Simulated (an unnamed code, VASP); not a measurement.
**WS2 in VASP and in the unnamed code**

```
W S
1.0
     3.18352    0.00000    0.00000
    -1.59176    2.75701    0.00000
     0.00000    0.00000   16.95058
W S
1 2
Direct
  0.33333 0.66667 0.00000
  0.61712 0.29706 0.90800
  0.66667 0.33333 0.09200
```

Alike in both runs: task single point; functional PBEsol; dispersion D3(BJ); k mesh 12 × 12 × 2; occupations gaussian, width 0.05 eV; no spin polarisation.

|  | VASP | unnamed code |
| --- | --- | --- |
| version | VASP 6.6.1 | unnamed code |
| potentials or method | VASP PAW PBE potentials, release 64 (W_sv, S) | scalar-relativistic, plane waves, PAW |
| plane-wave cutoff (eV) | 500 | 420 |
| valence electrons in the cell | 26 | 26 |

The unnamed code gave:

* gap on the k mesh at the Fermi level (eV): 1.77
* least direct gap on the mesh (eV): 1.77
* rms of the force components (eV/Å): 0.660

Q: What did VASP give for the same quantities?

A: gap on the k mesh at the Fermi level (eV): 1.77; least direct gap on the mesh (eV): 1.77; rms of the force components (eV/Å): 0.661.

VASP's potentials were made for PBE, not for PBEsol. Atom by atom the forces differ by 0.010 eV/Å (rms over components).

Spin-orbit coupling is off throughout.

Cost of the runs:

|  | VASP | unnamed code |
| --- | --- | --- |
| wall time | not given | 35 s |
| run on | 1 core | 1 thread |
| processor | virtual AMD Turin | Arm Neoverse V1 |
| launch command | `mpirun -np 1 vasp_std > vasp.out` | `dft run input.yaml --threads 1 --pin off --max-ram 2560MiB --backend cpu --events-out ev --progress --plain --runs-dir out` |

Each time is that of a single run on a shared host, so it is rough. A run may also have computed things that aren't shown. The unnamed code was a development build. These times show the scale of the cost.
